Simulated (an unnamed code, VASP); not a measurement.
IrO2 in VASP and in the unnamed code

File INCAR:

```
SYSTEM = IrO2
PREC     = Accurate       ! precision mode
ENCUT    = 700            ! plane-wave cutoff, eV
EDIFF    = 1E-6           ! SCF threshold, eV
ISMEAR   = 0              ! smearing method
SIGMA    = 0.1            ! smearing width, eV
LREAL    = .FALSE.        ! projectors in reciprocal space
LASPH    = .TRUE.         ! aspherical terms in the spheres
NELM     = 200            ! most SCF steps
ALGO     = Normal         ! electronic algorithm
ISIF     = 2              ! what is computed and relaxed
LWAVE    = .FALSE.        ! write WAVECAR
LCHARG   = .TRUE.         ! write CHGCAR
ISPIN    = 2              ! spin polarisation
MAGMOM   = 1 1 0 0 0 0    ! initial moments
LORBIT   = 11             ! projections on sites
LMAXMIX  = 4              ! l up to which the mixer works
GGA      = PS             ! functional
LELF     = .TRUE.         ! ELF
LVHAR    = .TRUE.       
NBANDS   = 42             ! bands
GGA_COMPAT= .FALSE.
```

Contents of KPOINTS:

```
regular mesh
0
G
  4 4 6
  0 0 0
```

The input POSCAR:

```
IrO2
1.0
    4.4990000000      0.0000000000      0.0000000000
    0.0000000000      4.4990000000      0.0000000000
    0.0000000000      0.0000000000      3.1460000000
Ir O
2 4
Direct
    0.0000000000      0.0000000000      0.0000000000
    0.5000000000      0.5000000000      0.5000000000
    0.3110000000      0.3110000000      0.0000000000
    0.1890000000      0.8110000000      0.5000000000
    0.6890000000      0.6890000000      0.0000000000
    0.8110000000      0.1890000000      0.5000000000
```

Input for the unnamed code:

```yaml
crystal:
  lattice:
    - [4.499, 0.0, 0.0]
    - [0.0, 4.499, 0.0]
    - [0.0, 0.0, 3.146]
  atoms:
    - { symbol: Ir, position: [0.0, 0.0, 0.0], spin: 1.0 }
    - { symbol: Ir, position: [0.5, 0.5, 0.5], spin: 1.0 }
    - { symbol: O, position: [0.311, 0.311, 0.0] }
    - { symbol: O, position: [0.189, 0.811, 0.5] }
    - { symbol: O, position: [0.689, 0.689, 0.0] }
    - { symbol: O, position: [0.811, 0.189, 0.5] }
basis:
  ecutwfc: 520.0
kpoints:
  mp_grid: { grid: [4, 4, 6] }
hamiltonian:
  xc: pbesol
  pseudopotentials: { kind: paw, paw: { folder: soft_1 } }
scf:
  occupations: { method: gaussian, width: 0.1 }
  lower_state_search: "off"
output:
  forces: true
  stress: true
  eigenvalues: true
  populations: true
magnetization:
  spin_polarized: true
```

Alike in both runs: task single point; functional PBEsol; k mesh 4 × 4 × 6; occupations gaussian, width 0.1 eV; collinear spin.

```csv
,VASP,unnamed code
version,VASP 6.6.1,unnamed code
potentials or method,"VASP PAW PBE potentials, release 64 (Ir_sv_GW, O)","scalar-relativistic, plane waves, PAW"
plane-wave cutoff (eV),700,520
valence electrons in the cell,58,58
```

```csv
,VASP,unnamed code,unnamed code less VASP
gap on the k mesh at the Fermi level (eV),none,none,-
pressure (GPa),-2.2,-1.9,+0.29
"traceless stress, the component that is largest in VASP (GPa)",4.36,4.30,-0.065
rms of the force components (eV/Å),0.263,0.257,-0.0060
net moment per atom (μB),0.00,0.00,0.000
```

VASP's potentials were made for PBE, not for PBEsol, and the unnamed code warns of the same on its side. Atom by atom the forces differ by 0.006 eV/Å (rms over components). A gap of «none» marks a metal or a gap that the smearing closes. The unnamed code's warnings: seeded moment not kept.

Spin-orbit coupling is off throughout.

Run times:

|  | VASP | unnamed code |
| --- | --- | --- |
| wall time | not given | 2.7 s |
| run on | 1 core | 4 threads |
| processor | Intel Xeon Platinum 8375C (Ice Lake) | AMD EPYC 7R43 (Zen 3) |
| launch command | `mpirun -np 1 vasp_std > vasp.out` | `dft run input.yaml --threads 4 --pin off --max-ram 8192MiB --backend cpu --events-out ev --progress --plain --runs-dir out` |

Each time is that of a single run on a host shared with other jobs, which can slow it. A run may also have computed things that aren't shown. The unnamed code was a development build. These times show the scale of the cost.
